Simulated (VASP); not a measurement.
# Th in VASP: single point with PBEsol

Aim: the single point of Th with PBEsol.

All numbers are computed with VASP 6.6.1; they aren't measurements. Logs are shortened: lines on timing, memory, paths and dates and some standing lists are left out, and cuts for length are marked.

## Step 1: The cell of the first run

The cell holds a single atom in a box, 1 atom: a = 14.000 Å, b = 14.400 Å, c = 14.800 Å, α = 90.00°, β = 90.00°, γ = 90.00°.

## Step 2: Single point, PBEsol, collinear spin

INCAR reads:

```
  PREC = Accurate
  ENCUT = 400
  EDIFF = 1E-6
  ISMEAR = -1
  SIGMA = 0.01
  LREAL = F
  LASPH = T
  NELM = 200
  ALGO = Normal
  ISIF = 2
  LWAVE = F
  LCHARG = F
  ISPIN = 2
  MAGMOM = 4
  LORBIT = 11
  LMAXMIX = 6
  GGA = PS
  NBANDS = 16
  ISYM = 0
  GGA_COMPAT = F
```

KPOINTS reads:

```
regular mesh
0
Gamma
  1 1 1
```

POSCAR reads:

```
Th
1.0
   14.0000000000      0.0000000000      0.0000000000
    0.0000000000     14.4000000000      0.0000000000
    0.0000000000      0.0000000000     14.8000000000
Th
1
Direct
    0.5000000000      0.5000000000      0.5000000000
```

Potentials or basis: VASP PAW PBE potentials, release 64 (Th).

Run with:

```bash
$ cat potpaw_PBE.64/Th/POTCAR > POTCAR
$ mpirun -np 1 vasp_gam > vasp.out
```

OUTCAR:

```text
PREC = Accurate
   ENCUT = 400
   EDIFF = 1E-6
   ISMEAR = -1
   LREAL = F
   LASPH = T
   NELM = 200
   ISIF = 2
   ISPIN = 2
   LORBIT = 11
   GGA = PS
   ISYM = 0

 ion  position               nearest neighbor table
   1  0.500  0.500  0.500-

IMPORTANT INFORMATION: All symmetrisations will be switched off!
NOSYMM: (Re-)initialisation of all symmetry stuff for point group C_1.

----------------------------------------------------------------------------------------

                                     Primitive cell

  volume of cell :    2983.6800

  direct lattice vectors                    reciprocal lattice vectors
    14.000000000  0.000000000  0.000000000     0.071428571  0.000000000  0.000000000
     0.000000000 14.400000000  0.000000000     0.000000000  0.069444444  0.000000000
     0.000000000  0.000000000 14.800000000     0.000000000  0.000000000  0.067567568

  length of vectors
    14.000000000 14.400000000 14.800000000     0.071428571  0.069444444  0.067567568

  position of ions in fractional coordinates (direct lattice)
     0.500000000  0.500000000  0.500000000

  ion indices of the primitive-cell ions
   primitive index   ion index
                 1           1

----------------------------------------------------------------------------------------

 KPOINTS: regular mesh

Automatic generation of k-mesh.
 Grid dimensions read from file:
 generate k-points for:    1    1    1

 Generating k-lattice:

  Cartesian coordinates                     Fractional coordinates (reciprocal lattice)
     0.071428571  0.000000000  0.000000000     1.000000000  0.000000000  0.000000000
     0.000000000  0.069444444  0.000000000     0.000000000  1.000000000  0.000000000
     0.000000000  0.000000000  0.067567568     0.000000000  0.000000000  1.000000000

  Length of vectors
     0.071428571  0.069444444  0.067567568

  Shift w.r.t. Gamma in fractional coordinates (k-lattice)
     0.000000000  0.000000000  0.000000000

 Subroutine IBZKPT returns following result:
 ===========================================

 Found      1 irreducible k-points:

 Following reciprocal coordinates:
            Coordinates               Weight
  0.000000  0.000000  0.000000      1.000000
   k-points           NKPTS =      1   k-points in BZ     NKDIM =      1   number of bands    NBANDS=     16
   number of dos      NEDOS =    301   number of ions     NIONS =      1
   total plane-waves  NPLWV = 903168
   dimension x,y,z NGX =    96 NGY =   96 NGZ =   98
   dimension x,y,z NGXF=   192 NGYF=  192 NGZF=  196
   ions per type =               1
   NGX,Y,Z   is equivalent  to a cutoff of  11.40, 11.08, 11.01 a.u.
   NGXF,Y,Z  is equivalent  to a cutoff of  22.80, 22.17, 22.02 a.u.
 SYSTEM =  unknown system
   PREC   = accura    normal or accurate (medium, high low for compatibility)
   ISTART =      0    job   : 0-new  1-cont  2-samecut
   ICHARG =      2    charge: 1-file 2-atom 10-const
   ISPIN  =      2    spin polarized calculation?
   LNONCOLLINEAR =      F non collinear calculations
   LSORBIT =      F    spin-orbit coupling
   LASPH  =      T    aspherical Exc in radial PAW
   ENCUT  =  400.0 eV  29.40 Ry    5.42 a.u.  22.83 23.48 24.14*2*pi/ulx,y,z
   NELM   =    200;   NELMIN=  2; NELMDL= -5     # of ELM steps
   EDIFF  = 0.1E-05   stopping-criterion for ELM
   LREAL  =      F    real-space projection
   EDIFFG = 0.1E-04   stopping-criterion for IOM
   NSW    =      0    number of steps for IOM
   IBRION =     -1    ionic relax: 0-MD 1-quasi-New 2-CG
   NFREE  =      0    steps in history (QN), initial steepest desc. (CG)
   ISIF   =      2    stress and relaxation
   ISYM   =      0    0-nonsym 1-usesym 2-fastsym
   POTIM  = 0.5000    time-step for ionic-motion
   TEBEG  =    0.0;   TEEND  =   0.0 temperature during run
   PSTRESS=    0.0 pullay stress
   NELECT =      12.0000    total number of electrons
   NUPDOWN=      -1.0000    fix difference up-down
   EMIN   =  10.00;   EMAX   =-10.00  energy-range for DOS
   EFERMI =   0.00;   METHOD = LEGACY
   ISMEAR =    -1;   SIGMA  =   0.01  broadening in eV -4-tet -1-fermi 0-gaus
   EFERMI_NEDOS =   21; number of points for ismear=-14 and -15
   IALGO  =     38    algorithm
   IMIX   =      4    mixing-type and parameters
     AMIX     =   0.40;   BMIX     =  1.00
     AMIX_MAG =   1.60;   BMIX_MAG =  1.00
  volume/ion in A,a.u.               =    2983.68     20134.87
  Fermi-wavevector in a.u.,A,eV,Ry     =   0.260346  0.491983  0.922205  0.067780
  Thomas-Fermi vector in A             =   1.088001
   LORBIT       =     11    0 simple, 1 ext, 2 COOP (PROOUT), +10 PAW based schemes
   GGA     = PS    functional components
   LHFCALC =     F    Hartree Fock is set to
   AEXX    =    0.0000 exact exchange contribution
   IVDW    =     0    specifies the selected vdW correction
   LEPSILON=     F    determine dielectric tensor
   LRPA    =     F    only Hartree local field effects (RPA)
 spin polarized calculation
  energy-cutoff  :      400.00
  volume of cell :     2983.68
 maximum number of plane-waves:     27122
 NGX is ok and might be reduce to    90
   NGX = 45   NGY = 47   NGZ = 49

 number of electron      12.0000003 magnetization       3.9999752

 Free energy of the ion-electron system (eV)
  ---------------------------------------------------
  ext. energy  EPLUGINS =         0.00000000
  ---------------------------------------------------
  free energy    TOTEN  =        -0.87621248 eV

  energy without entropy =       -0.87621246  energy(sigma->0) =       -0.87621247

 E-fermi :  -2.7954     XC(G=0):  -0.4315

 val. band max:       -2.9699668966   @ k =   0.0000   0.0000   0.0000
 cond. band min:      -2.6298101287   @ k =   0.0000   0.0000   0.0000
 fundamental gap:      0.3401567678
 Fermi energy:        -2.7954111487

 spin component 1

 k-point     1 :       0.0000    0.0000    0.0000
  band No.  band energies     occupation
      1     -44.5467      1.00000
      2     -22.3664      1.00000
      3     -22.3663      1.00000
      4     -22.3663      1.00000
      5      -4.2822      1.00000
      6      -2.9702      1.00000
      7      -2.9701      1.00000
      8      -2.9700      1.00000
      9      -2.6298      0.00000
     10      -2.6032      0.00000
     11      -2.6031      0.00000
     12      -2.6031      0.00000
     13      -2.5479      0.00000
     14      -2.5479      0.00000
     15      -2.5444      0.00000
     16      -2.5444      0.00000
 Fermi energy:        -2.7954111487

 spin component 2

 k-point     1 :       0.0000    0.0000    0.0000
  band No.  band energies     occupation
      1     -44.0304      1.00000
      2     -21.4477      1.00000
      3     -21.4475      1.00000
      4     -21.4474      1.00000
      5      -2.3152      0.00000
      6      -2.0330      0.00000
      7      -2.0330      0.00000
      8      -2.0329      0.00000
      9      -1.8884      0.00000
     10      -1.8883      0.00000
     11      -1.8882      0.00000
     12      -1.7023      0.00000
     13      -1.2261      0.00000
     14      -1.2258      0.00000
     15      -0.8921      0.00000
     16      -0.8918      0.00000

------------------------ aborting loop because EDIFF is reached ----------------------------------------

  FORCE on cell =-STRESS in cart. coord.  units (eV):
  Direction    XX          YY          ZZ          XY          YZ          ZX
  --------------------------------------------------------------------------------------
  -------------------------------------------------------------------------------------
  Total       -0.0080569     -0.0060716     -0.0061980      0.0001308      0.0000236      0.0000152
  in kB       -0.0043264     -0.0032603     -0.0033282      0.0000702      0.0000126      0.0000081
  external PRESSURE =      -0.0036383 kB  Pullay stress =       0.0000000 kB

 VOLUME and BASIS-vectors are now :
 -----------------------------------------------------------------------------
  energy-cutoff  :      400.00
  volume of cell :     2983.68
      direct lattice vectors                 reciprocal lattice vectors
    14.000000000  0.000000000  0.000000000     0.071428571  0.000000000  0.000000000
     0.000000000 14.400000000  0.000000000     0.000000000  0.069444444  0.000000000
     0.000000000  0.000000000 14.800000000     0.000000000  0.000000000  0.067567568

 POSITION                                       TOTAL-FORCE (eV/Angst)
 -----------------------------------------------------------------------------------
      7.00000      7.20000      7.40000         0.000038     -0.000013      0.000008
 -----------------------------------------------------------------------------------
    total drift:                                0.000038     -0.000013      0.000008

  FREE ENERGIE OF THE ION-ELECTRON SYSTEM (eV)
  ---------------------------------------------------
  free  energy   TOTEN  =        -0.8762124848 eV

  energy  without entropy=       -0.8762124565  energy(sigma->0) =       -0.87621247

 total charge

# of ion       s       p       d       f       tot
--------------------------------------------------
    1        2.177   5.640   1.421   0.000   9.238

 magnetization (x)

# of ion       s       p       d       f       tot
--------------------------------------------------
    1        0.210   0.000   1.421  -0.000   1.631
```

Wall time 8.4 min (1 thread of Intel Xeon Platinum 8375C at 2.90GHz (Ice Lake), shared host); peak memory 2 GiB.

Results:

```yaml
Free_energy: -0.8762 eV
Pressure: 0.0 GPa
Band_gap_on_the_k_mesh: 0.34 eV
Net_moment: 4.00 μB per cell
Site_moments: Th +1.63 μB
Valence_electrons_inside_the_program's_atomic_spheres: Th 9.24
```

Levels at points of the mesh, in eV from the valence-band top:
Spin up:
```csv
k point,band 4,band 5,band 6,band 7,band 8,band 9,band 10,band 11,band 12,band 13
"(0.00, 0.00, 0.00)",-19.40,-1.31,0.00,0.00,0.00,0.34,0.37,0.37,0.37,0.42
```
Spin down:
```csv
k point,band 1,band 2,band 3,band 4,band 5,band 6,band 7,band 8,band 9
"(0.00, 0.00, 0.00)",-41.06,-18.48,-18.48,-18.48,0.65,0.94,0.94,0.94,1.08
```

Caveat: the PAW data sets were made with another functional, which shifts forces and pressure a little; spin-orbit coupling is left out, which moves the levels of the heavy elements.
